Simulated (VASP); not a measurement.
N, 4 atoms in the cell. Symmetry: P4_2/mnm, No. 136, tetragonal system. Conventional cell: a = 4.084 Å, b = 4.084 Å, c = 5.346 Å, α = 90.00°, β = 90.00°, γ = 90.00°. N (site symmetry m2m) has 1 N at 1.11 Å within 1.5 Å. 

| Property | Result |
| --- | --- |
| Program | VASP 6.6.1 |
| Task | relaxation of cell and atoms |
| Functional | r2SCAN |
| Dispersion | D4 |
| Potentials or basis | VASP PAW PBE potentials, release 64 (N) |
| Cutoff | 600 eV |
| k mesh | 7 × 7 × 5 |
| Occupations | fermi-dirac, width 0.05 eV |
| Spin | no spin polarisation |
| Dipole correction | no |
| Further INCAR settings | ALGO = Normal; EDIFF = 1e-06; IBRION = 2; EDIFFG = -0.01; NSW = 60; ISIF = 3 |

Potentials or basis: VASP PAW PBE potentials, release 64 (N).

Launch:

```bash
$ cat potpaw_PBE.64/N/POTCAR > POTCAR
$ cp INCAR.step1 INCAR
$ mpirun -np 1 vasp_std > vasp.out
$ cp INCAR.step2 INCAR
$ mpirun -np 1 vasp_std > vasp.out
```

Hardware: 1 thread of Intel(R) Xeon(R) 6975P-C (Granite Rapids) (shared host).

How long does it take, and how much memory?

It took 9.4 min on 1 thread of Intel(R) Xeon(R) 6975P-C (Granite Rapids) (shared host), peak memory 0.25 GiB. Counts: k points 30, ion steps 11.
